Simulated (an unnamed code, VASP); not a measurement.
# MoS2 in VASP and in the unnamed code

```xyz
6
Lattice="3.1730 0.0000 0.0000 -1.5865 2.7479 0.0000 0.0000 0.0000 12.4359" Properties=species:S:1:pos:R:3 pbc="T T T"
Mo    0.0000    1.8319    3.1090
Mo    1.5865    0.9160    9.3269
S     1.5865    0.9160    4.6647
S     1.5865    0.9160    1.5532
S     0.0000    1.8319   10.8826
S     0.0000    1.8319    7.7712
```

Alike in both runs: task single point; functional PBE; k mesh 9 × 9 × 2; no spin polarisation.

|  | VASP | unnamed code |
| --- | --- | --- |
| version | VASP 6.6.1 | unnamed code |
| potentials or method | VASP PAW PBE potentials, release 64 (Mo_sv, S) | plane waves, PAW |
| plane-wave cutoff (eV) | 520 | 420 |
| occupations | gaussian, width 0.01 eV | fixed |
| valence electrons in the cell | 52 | 52 |

The unnamed code gave:

```
gap on the k mesh at the Fermi level (eV) : 1.01
```

Q: What did VASP give for the same quantities?

A: gap on the k mesh at the Fermi level (eV): 1.02.

How long it took:

|  | VASP | unnamed code |
| --- | --- | --- |
| wall time | not given | 43 s |
| run on | 1 core | 4 threads |
| processor | AMD EPYC 9R45 (Zen 5) | Intel Xeon Platinum 8488C (Sapphire Rapids) |
| launch command | `mpirun -np 1 vasp_std > vasp.out` | `dft run input.yaml --threads 4 --pin off --max-ram 5529MiB --backend cpu --events-out ev --progress --plain --runs-dir out` |

Each run was timed once on a host shared with other jobs, which can slow it. A time includes anything else that the run computed. The unnamed code was a development build.
